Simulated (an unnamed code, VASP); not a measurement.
**Si: VASP beside the unnamed code**

INCAR

```
PREC = Accurate
ENCUT = 520
EDIFF = 1E-6
ISMEAR = 0
SIGMA = 0.15
LREAL = Auto
LASPH = True
NELM = 60
ALGO = Normal
ISIF = 2
LWAVE = False
LCHARG = False
NBANDS = 46
```

File KPOINTS:

```
regular mesh
0
Gamma
  7 7 4
```

Contents of POSCAR:

```
Si
1.0
   -3.2836945321      3.2836945321     -3.2836945321
   -3.2836945321     -3.2836945321      3.2836945321
    0.0000000000      6.5673890642      6.5673890642
Si
16
Direct
    0.8977581535      0.8977581535      0.1022418465
    0.3977581535      0.3977581535      0.6022418465
    0.2500000000      0.9544836931      0.2500000000
    0.7500000000      0.4544836931      0.7500000000
    0.6477581535      0.1477581535      0.1477581535
    0.1477581535      0.6477581535      0.6477581535
    0.7044836931      0.5000000000      0.0000000000
    0.2044836931      0.0000000000      0.5000000000
    0.6022418465      0.6022418465      0.3977581535
    0.1022418465      0.1022418465      0.8977581535
    0.2500000000      0.5455163069      0.2500000000
    0.7500000000      0.0455163069      0.7500000000
    0.8522418465      0.3522418465      0.3522418465
    0.3522418465      0.8522418465      0.8522418465
    0.2955163069      0.5000000000      0.0000000000
    0.7955163069      0.0000000000      0.5000000000
```

Input for the unnamed code:

```yaml
crystal:
  lattice:
    - [-3.2836945321, 3.2836945321, -3.2836945321]
    - [-3.2836945321, -3.2836945321, 3.2836945321]
    - [0.0, 6.5673890642, 6.5673890642]
  atoms:
    - { symbol: Si, position: [0.8977581535, 0.8977581535, 0.1022418465] }
    - { symbol: Si, position: [0.3977581535, 0.3977581535, 0.6022418465] }
    - { symbol: Si, position: [0.25, 0.9544836931, 0.25] }
    - { symbol: Si, position: [0.75, 0.4544836931, 0.75] }
    - { symbol: Si, position: [0.6477581535, 0.1477581535, 0.1477581535] }
    - { symbol: Si, position: [0.1477581535, 0.6477581535, 0.6477581535] }
    - { symbol: Si, position: [0.7044836931, 0.5, 0.0] }
    - { symbol: Si, position: [0.2044836931, 0.0, 0.5] }
    - { symbol: Si, position: [0.6022418465, 0.6022418465, 0.3977581535] }
    - { symbol: Si, position: [0.1022418465, 0.1022418465, 0.8977581535] }
    - { symbol: Si, position: [0.25, 0.5455163069, 0.25] }
    - { symbol: Si, position: [0.75, 0.0455163069, 0.75] }
    - { symbol: Si, position: [0.8522418465, 0.3522418465, 0.3522418465] }
    - { symbol: Si, position: [0.3522418465, 0.8522418465, 0.8522418465] }
    - { symbol: Si, position: [0.2955163069, 0.5, 0.0] }
    - { symbol: Si, position: [0.7955163069, 0.0, 0.5] }
basis:
  ecutwfc: 420
kpoints:
  mp_grid: { grid: [7, 7, 4] }
hamiltonian:
  xc: lda
scf:
  occupations: { method: gaussian, width: 0.15 }
output:
  forces: true
  stress: true
  eigenvalues: true
  write_density: true
  write_potential: true
  elf: true
  volumetric_format: npy
```

Alike in both runs: task single point; functional LDA; k mesh 7 × 7 × 4; occupations gaussian, width 0.15 eV; no spin polarisation.

```csv
,VASP,unnamed code
version,VASP 6.6.1,unnamed code
potentials or method,"VASP PAW LDA potentials, release 64 (Si)","scalar-relativistic, plane waves, PAW"
plane-wave cutoff (eV),520,420
valence electrons in the cell,64,64
```

```csv
,VASP,unnamed code,unnamed code less VASP
gap on the k mesh at the Fermi level (eV),none,none,-
pressure (GPa),0.1,0.0,-0.06
```

LDA's correlation is that of Perdew and Zunger in VASP and of Perdew and Wang (1992) in the unnamed code. A gap of «none» marks a metal or a gap that the smearing closes.

Cost of the runs:

- unnamed code: 29 s of wall time on 2 threads of an Intel Xeon Platinum 8259CL (Skylake/Cascade Lake), started by `dft run input.yaml --threads 2 --pin off --max-ram 5120MiB --backend cpu --events-out ev --progress --plain --runs-dir out`.

Each time is that of a single run on a host shared with other jobs, which can slow it. A time includes anything else that the run computed. The unnamed code was a development build.
